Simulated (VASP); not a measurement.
# Zr in VASP: a series of runs

The runs below take Zr through single point, with PBEsol.

All numbers are computed with VASP 6.6.1; they aren't measurements. Logs are shortened: lines on timing, memory, paths and dates and some standing lists are left out, and cuts for length are marked.

## (1) The cell of the first run

Symmetry: Im-3m, No. 229, cubic system. The conventional cell has a = 3.694 Å, b = 3.694 Å, c = 3.694 Å, α = 90.00°, β = 90.00°, γ = 90.00°. Zr (site symmetry m-3m) has 14 Zr at 3.20 to 3.69 Å within 4.2 Å.

This isn't the form of Zr at room conditions, which is hcp.

## (2) Single point, PBEsol (strained)

Input file INCAR:

```
SYSTEM = Zr
ALGO = Normal
EDIFF = 1E-6
ENCUT = 500
GGA = PS
GGA_COMPAT = .False.
ISIF = 2
ISMEAR = 0
LASPH = .True.
LCHARG = .False.
LREAL = .False.
LWAVE = .False.
NBANDS = 12
NELM = 120
PREC = Accurate
SIGMA = 0.1
```

Input file KPOINTS:

```
k-points
0
Gamma
  16 16 16
  0 0 0
```

Input file POSCAR:

```
Zr
1.0
   -1.8467611000      1.8467611000      1.8467611000
    1.8467611000     -1.8467611000      1.8467611000
    1.8467611000      1.8467611000     -1.8467611000
Zr
1
Direct
    0.0000000000      0.0000000000      0.0000000000
```

Potentials or basis: VASP PAW PBE potentials, release 64 (Zr_sv).

On the command line:

```bash
> cat potpaw_PBE.64/Zr_sv/POTCAR > POTCAR
> mpirun -np 1 vasp_std > vasp.out
```

OUTCAR:

```text
SYSTEM = Zr
   EDIFF = 1E-6
   ENCUT = 500
   GGA = PS
   ISIF = 2
   ISMEAR = 0
   LASPH = .True.
   LREAL = .False.
   NELM = 120
   PREC = Accurate

 ion  position               nearest neighbor table
   1  0.000  0.000  0.000-

  LATTYP: Found a body centered cubic cell.
 ALAT       =     3.6935222000

  Lattice vectors:

 A1 = (  -1.8467611000,   1.8467611000,   1.8467611000)
 A2 = (   1.8467611000,  -1.8467611000,   1.8467611000)
 A3 = (   1.8467611000,   1.8467611000,  -1.8467611000)

Analysis of symmetry for initial positions (statically):
=====================================================================
 Subroutine PRICEL returns:
 Original cell was already a primitive cell.

 Routine SETGRP: Setting up the symmetry group for a
 body centered cubic supercell.

 Subroutine GETGRP returns: Found 48 space group operations
 (whereof 48 operations were pure point group operations)
 out of a pool of 48 trial point group operations.

The static configuration has the point symmetry O_h .

Analysis of symmetry for dynamics (positions and initial velocities):
=====================================================================
 Subroutine PRICEL returns:
 Original cell was already a primitive cell.

 Routine SETGRP: Setting up the symmetry group for a
 body centered cubic supercell.

 Subroutine GETGRP returns: Found 48 space group operations
 (whereof 48 operations were pure point group operations)
 out of a pool of 48 trial point group operations.

The dynamic configuration has the point symmetry O_h .

 Subroutine INISYM returns: Found 48 space group operations
 (whereof 48 operations are pure point group operations),
 and found     1 'primitive' translations

----------------------------------------------------------------------------------------

                                     Primitive cell

  volume of cell :      25.1937

  direct lattice vectors                    reciprocal lattice vectors
    -1.846761100  1.846761100  1.846761100     0.000000000  0.270744278  0.270744278
     1.846761100 -1.846761100  1.846761100     0.270744278  0.000000000  0.270744278
     1.846761100  1.846761100 -1.846761100     0.270744278  0.270744278  0.000000000

  length of vectors
     3.198684055  3.198684055  3.198684055     0.382890229  0.382890229  0.382890229

  position of ions in fractional coordinates (direct lattice)
     0.000000000  0.000000000  0.000000000

  ion indices of the primitive-cell ions
   primitive index   ion index
                 1           1

----------------------------------------------------------------------------------------

 KPOINTS: k-points

Automatic generation of k-mesh.
 Grid dimensions read from file:
 generate k-points for:   16   16   16

 Generating k-lattice:

  Cartesian coordinates                     Fractional coordinates (reciprocal lattice)
     0.000000000  0.016921517  0.016921517     0.062500000  0.000000000  0.000000000
     0.016921517  0.000000000  0.016921517     0.000000000  0.062500000  0.000000000
     0.016921517  0.016921517  0.000000000     0.000000000  0.000000000  0.062500000

  Length of vectors
     0.023930639  0.023930639  0.023930639

  Shift w.r.t. Gamma in fractional coordinates (k-lattice)
     0.000000000  0.000000000  0.000000000

 Subroutine IBZKPT returns following result:
 ===========================================

 Found    145 irreducible k-points:

 Following reciprocal coordinates:
            Coordinates               Weight
  0.000000  0.000000  0.000000      1.000000
  0.062500  0.000000  0.000000     12.000000
  0.125000  0.000000  0.000000     12.000000
  0.187500  0.000000  0.000000     12.000000
  0.250000  0.000000  0.000000     12.000000
  0.312500  0.000000  0.000000     12.000000
[... 16 lines left out ...]
  0.187500  0.187500  0.000000     24.000000
  0.250000  0.187500 -0.000000     48.000000
 [... further k-points ...]
   k-points           NKPTS =    145   k-points in BZ     NKDIM =    145   number of bands    NBANDS=     12
   number of dos      NEDOS =    301   number of ions     NIONS =      1
   total plane-waves  NPLWV =  13824
   dimension x,y,z NGX =    24 NGY =   24 NGZ =   24
   dimension x,y,z NGXF=    48 NGYF=   48 NGZF=   48
   ions per type =               1
   NGX,Y,Z   is equivalent  to a cutoff of  12.47, 12.47, 12.47 a.u.
   NGXF,Y,Z  is equivalent  to a cutoff of  24.95, 24.95, 24.95 a.u.
 SYSTEM =  Zr
   PREC   = accura    normal or accurate (medium, high low for compatibility)
   ISTART =      0    job   : 0-new  1-cont  2-samecut
   ICHARG =      2    charge: 1-file 2-atom 10-const
   ISPIN  =      1    spin polarized calculation?
   LNONCOLLINEAR =      F non collinear calculations
   LSORBIT =      F    spin-orbit coupling
   LASPH  =      T    aspherical Exc in radial PAW
   ENCUT  =  500.0 eV  36.75 Ry    6.06 a.u.   5.83  5.83  5.83*2*pi/ulx,y,z
   NELM   =    120;   NELMIN=  2; NELMDL= -5     # of ELM steps
   EDIFF  = 0.1E-05   stopping-criterion for ELM
   LREAL  =      F    real-space projection
   EDIFFG = 0.1E-04   stopping-criterion for IOM
   NSW    =      0    number of steps for IOM
   IBRION =     -1    ionic relax: 0-MD 1-quasi-New 2-CG
   NFREE  =      0    steps in history (QN), initial steepest desc. (CG)
   ISIF   =      2    stress and relaxation
   ISYM   =      2    0-nonsym 1-usesym 2-fastsym
   POTIM  = 0.5000    time-step for ionic-motion
   TEBEG  =    0.0;   TEEND  =   0.0 temperature during run
   PSTRESS=    0.0 pullay stress
   NELECT =      12.0000    total number of electrons
   NUPDOWN=      -1.0000    fix difference up-down
   EMIN   =  10.00;   EMAX   =-10.00  energy-range for DOS
   EFERMI =   0.00;   METHOD = LEGACY
   ISMEAR =     0;   SIGMA  =   0.10  broadening in eV -4-tet -1-fermi 0-gaus
   EFERMI_NEDOS =   21; number of points for ismear=-14 and -15
   IALGO  =     38    algorithm
   IMIX   =      4    mixing-type and parameters
     AMIX     =   0.40;   BMIX     =  1.00
     AMIX_MAG =   1.60;   BMIX_MAG =  1.00
  volume/ion in A,a.u.               =      25.19       170.02
  Fermi-wavevector in a.u.,A,eV,Ry     =   1.278511  2.416036 22.239959  1.634591
  Thomas-Fermi vector in A             =   2.411050
   LORBIT       =      0    0 simple, 1 ext, 2 COOP (PROOUT), +10 PAW based schemes
   GGA     = PS    functional components
   LHFCALC =     F    Hartree Fock is set to
   AEXX    =    0.0000 exact exchange contribution
   IVDW    =     0    specifies the selected vdW correction
   LEPSILON=     F    determine dielectric tensor
   LRPA    =     F    only Hartree local field effects (RPA)
 non-spin polarized calculation
 Gauss-broadening in eV      SIGMA  =   0.10
  energy-cutoff  :      500.00
  volume of cell :       25.19
 maximum number of plane-waves:       682
   NGX = 11   NGY = 11   NGZ = 11

 number of electron      12.0000000 magnetization

 Free energy of the ion-electron system (eV)
  ---------------------------------------------------
  ext. energy  EPLUGINS =         0.00000000
  ---------------------------------------------------
  free energy    TOTEN  =        -8.89803874 eV

  energy without entropy =       -8.88766392  energy(sigma->0) =       -8.89285133

 E-fermi :   7.7496     XC(G=0): -10.8425

 val. band max:        7.7487137591   @ k =   0.2500   0.0625   0.0000
 cond. band min:       7.7576244052   @ k =   0.2500   0.1875  -0.0000
 fundamental gap:      0.0089106460
 Fermi energy:         7.7496308620

 k-point     1 :       0.0000    0.0000    0.0000
  band No.  band energies     occupation
      1     -40.8274      2.00000
      2     -18.4566      2.00000
      3     -18.4566      2.00000
      4     -18.4566      2.00000
      5       2.5027      2.00000
      6       8.8103      0.00000
      7       8.8103      0.00000
      8       8.8103      0.00000
      9      11.0880      0.00000
     10      11.0880      0.00000
     11      19.8719      0.00000
     12      19.8719      0.00000

 k-point     2 :       0.0625    0.0000    0.0000
  band No.  band energies     occupation
      1     -40.8233      2.00000
      2     -18.4870      2.00000
      3     -18.4661      2.00000
      4     -18.4567      2.00000
      5       2.6251      2.00000
      6       8.7308      0.00000
      7       8.7851      0.00000
      8       8.9270      0.00000
      9      10.9668      0.00000
     10      11.0880      0.00000
     11      19.9739      0.00000
     12      20.0920      0.00000

 k-point     3 :       0.1250    0.0000    0.0000
  band No.  band energies     occupation
      1     -40.8115      2.00000
      2     -18.5729      2.00000
      3     -18.4930      2.00000
      4     -18.4572      2.00000
      5       2.9778      2.00000
      6       8.5157      0.00000
      7       8.6754      0.00000
      8       9.2725      0.00000
      9      10.7317      0.00000
     10      11.0959      0.00000
     11      20.1963      0.00000
     12      20.7255      0.00000

 k-point     4 :       0.1875    0.0000    0.0000
  band No.  band energies     occupation
      1     -40.7939      2.00000
      2     -18.6991      2.00000
      3     -18.5330      2.00000
      4     -18.4578      2.00000
      5       3.5149      2.00000
      6       8.2199      0.00000
      7       8.4388      0.00000
      8       9.8316      0.00000
      9      10.6110      0.00000
     10      11.1298      0.00000
     11      20.2413      0.00000
     12      21.1768      0.00000

 k-point     5 :       0.2500    0.0000    0.0000
  band No.  band energies     occupation
      1     -40.7730      2.00000
      2     -18.8448      2.00000
      3     -18.5797      2.00000
      4     -18.4586      2.00000
      5       4.1448      2.00000
      6       7.9034      0.02963
      7       8.1687      0.00000
      8      10.5765      0.00000
      9      10.6764      0.00000
     10      11.2059      0.00000
     11      19.7760      0.00000
     12      20.6185      0.00000
[... 228 lines left out ...]
      1     -40.7179      2.00000
      2     -19.1519      2.00000
      3     -18.7248      2.00000
      4     -18.5001      2.00000
      5       5.4934      2.00000
      6       7.2744      2.00000
      7       8.3488      0.00000
      8      10.9052      0.00000
      9      11.7486      0.00000
     10      13.6508      0.00000
     11      16.9336      0.00000
     12      18.2710      0.00000

 k-point    22 :       0.4375    0.1250   -0.0000
  band No.  band energies     occupation
      1     -40.7140      2.00000
      2     -19.1735      2.00000
      3     -18.7367      2.00000
      4     -18.5006      2.00000
      5       5.5063      2.00000
      6       7.2368      2.00000
      7       8.5428      0.00000
      8      10.9117      0.00000
      9      11.8300      0.00000
     10      13.9829      0.00000
     11      16.5564      0.00000
     12      18.0614      0.00000

 k-point    23 :       0.1875    0.1875    0.0000
  band No.  band energies     occupation
      1     -40.7471      2.00000
      2     -18.9717      2.00000
      3     -18.6372      2.00000
      4     -18.5109      2.00000
      5       5.0507      2.00000
      6       7.5315      1.99797
      7       7.7977      0.49664
      8      10.4580      0.00000
      9      11.5765      0.00000
     10      11.9125      0.00000
     11      19.0452      0.00000
     12      20.3800      0.00000

 k-point    24 :       0.2500    0.1875   -0.0000
  band No.  band energies     occupation
      1     -40.7306      2.00000
      2     -19.0474      2.00000
      3     -18.7001      2.00000
      4     -18.5208      2.00000
      5       5.5684      2.00000
      6       7.3228      2.00000
      7       7.7576      0.90999
      8      10.6248      0.00000
      9      11.6428      0.00000
     10      12.8854      0.00000
     11      18.0138      0.00000
     12      19.6304      0.00000

 [... further k-points ...]

------------------------ aborting loop because EDIFF is reached ----------------------------------------

  FORCE on cell =-STRESS in cart. coord.  units (eV):
  Direction    XX          YY          ZZ          XY          YZ          ZX
  --------------------------------------------------------------------------------------
  -------------------------------------------------------------------------------------
  Total       -1.6669035     -1.6669035     -1.6669035     -0.0000000     -0.0000000      0.0000000
  in kB     -106.0056186   -106.0056186   -106.0056186     -0.0000000     -0.0000000      0.0000000
  external PRESSURE =    -106.0056186 kB  Pullay stress =       0.0000000 kB

 VOLUME and BASIS-vectors are now :
 -----------------------------------------------------------------------------
  energy-cutoff  :      500.00
  volume of cell :       25.19
      direct lattice vectors                 reciprocal lattice vectors
    -1.846761100  1.846761100  1.846761100     0.000000000  0.270744278  0.270744278
     1.846761100 -1.846761100  1.846761100     0.270744278  0.000000000  0.270744278
     1.846761100  1.846761100 -1.846761100     0.270744278  0.270744278  0.000000000

 POSITION                                       TOTAL-FORCE (eV/Angst)
 -----------------------------------------------------------------------------------
      0.00000      0.00000      0.00000         0.000000     -0.000000      0.000000
 -----------------------------------------------------------------------------------
    total drift:                                0.000000      0.000000     -0.000000

  FREE ENERGIE OF THE ION-ELECTRON SYSTEM (eV)
  ---------------------------------------------------
  free  energy   TOTEN  =        -8.8980387351 eV

  energy  without entropy=       -8.8876639245  energy(sigma->0) =       -8.89285133
```

It took 36 s on 1 thread of Intel Xeon 8259CL, shared host; peak memory 0.17 GiB.

Results:

```yaml
Free_energy: -8.8980 eV
Pressure: -10.6 GPa
Band_gap_on_the_k_mesh: zero (bands 6 and 7 overlap by 1.72 eV)
```

Caveat: the cell differs from its parent crystal (strained); the cell stands under tension; the PAW data sets were made with another functional, which shifts forces and pressure a little.

## (3) Single point, PBEsol (strained)

Input file INCAR:

```
ALGO = Normal ; EDIFF = 1E-6
ENCUT = 500 ; GGA = PS
GGA_COMPAT = False ; ISIF = 2
ISMEAR = 0 ; LASPH = True
LCHARG = True ; LELF = True
LREAL = False ; LVHAR = True
LWAVE = False ; NBANDS = 12
NELM = 120 ; PREC = Accurate
SIGMA = 0.1
```

Input file KPOINTS:

```
k-points
0
Gamma
  14 14 14
```

Input file POSCAR:

```
Zr
1.0
   -1.8330956000      1.8059456000      1.8330956000
    1.8330956000     -1.8059456000      1.8330956000
    1.8330956000      1.8059456000     -1.8330956000
Zr
1
Direct
    0.0000000000      0.0000000000      0.0000000000
```

Potentials or basis: VASP PAW PBE potentials, release 64 (Zr_sv).

On the command line:

```bash
> cat potpaw_PBE.64/Zr_sv/POTCAR > POTCAR
> mpirun -np 1 vasp_std > vasp.out
```

Run time: 68 s. Hardware: 1 thread of Intel Xeon 8259CL, shared host; peak memory 0.19 GiB.

The run converged. Its results:

```yaml
Free_energy: -8.9523 eV
Pressure: -8.4 GPa
Band_gap_on_the_k_mesh: zero (bands 6 and 7 overlap by 1.65 eV)
```

Levels at points of the mesh, in eV from the Fermi level:
| k point | band 3 | band 4 | band 5 | band 6 | band 7 | band 8 | band 9 | band 10 |
| --- | --- | --- | --- | --- | --- | --- | --- | --- |
| (0.00, 0.00, 0.00) | -26.08 | -26.08 | -5.32 | 0.99 | 1.13 | 1.13 | 3.36 | 3.55 |
| (0.50, 0.00, 0.00) | -26.35 | -26.09 | -2.68 | -0.66 | 1.46 | 3.47 | 4.11 | 6.02 |
| (0.00, 0.50, 0.00) | -26.34 | -26.08 | -2.68 | -0.51 | 1.38 | 3.30 | 4.01 | 6.00 |
| (0.50, 0.50, 0.50) | -26.68 | -26.65 | -2.39 | -2.35 | 5.37 | 5.37 | 5.41 | 6.96 |

Caveat: the cell differs from its parent crystal (strained); the cell stands under tension; the PAW data sets were made with another functional, which shifts forces and pressure a little.

## (4) Single point, PBEsol (strained)

Input file INCAR:

```
SYSTEM = Zr
  PREC = Accurate
  ENCUT = 500
  EDIFF = 1E-6
  ISMEAR = 0
  SIGMA = 0.1
  LREAL = .False.
  LASPH = .True.
  NELM = 120
  ALGO = Normal
  ISIF = 2
  LWAVE = .False.
  LCHARG = .False.
  GGA = PS
  NBANDS = 12
  GGA_COMPAT = .False.
```

Input file KPOINTS:

```
regular mesh
0
Gamma
  15 15 15
  0 0 0
```

Input file POSCAR:

```
Zr
1.0
   -1.6892549000      1.6892549000      1.6892549000
    1.7616549000     -1.7616549000      1.8340549000
    1.7616549000      1.8340549000     -1.7616549000
Zr
1
Direct
    0.0000000000      0.0000000000      0.0000000000
```

On the command line:

```bash
> cat potpaw_PBE.64/Zr_sv/POTCAR > POTCAR
> mpirun -np 1 vasp_std > vasp.out
```

Run time: 90 s. Hardware: 1 thread of Intel Xeon 8259CL, shared host; peak memory 0.2 GiB.

It converged, with:

```yaml
Free_energy: -9.0108 eV
Pressure: -0.1 GPa
Band_gap_on_the_k_mesh: zero (bands 6 and 7 overlap by 1.65 eV)
```

Stress tensor (GPa, compression positive):
```
-0.05 -0.81 -0.81
-0.81 -0.05  0.81
-0.81  0.81 -0.05
```

Levels at points of the mesh, in eV from the Fermi level:
```csv
k point,band 4,band 5,band 6,band 7,band 8,band 9
"(0.00, 0.00, 0.00)",-25.56,-5.44,0.61,1.38,1.38,3.95
```

Caveat: the cell differs from its parent crystal (strained); the PAW data sets were made with another functional, which shifts forces and pressure a little.

## (5) Summary

| cell | k mesh | gap on the mesh (eV) | pressure (GPa) |
| --- | --- | --- | --- |
| a = 3.199 Å, angles 109.5°, 1 atom | 16 × 16 × 16 | none | -10.6 |
| a = 3.159 Å, angles 109.1, 110.3, 109.1°, 1 atom | 14 × 14 × 14 | none | -8.4 |
| a = 2.926, b = 3.094, c = 3.094 Å, angles 110.5, 108.4, 108.4°, 1 atom | 15 × 15 × 15 | none | -0.1 |

Alike in all rows: task single point; level PBEsol; potentials or basis VASP PAW PBE potentials, release 64 (Zr_sv); no spin polarisation; cutoff (eV) 500; smearing gaussian 0.1 eV.

Caveats: the PAW data sets were made with another functional, which shifts forces and pressure a little; the cell stands under tension (at least some runs).

Absolute energies hang on the potentials; compare differences alone.
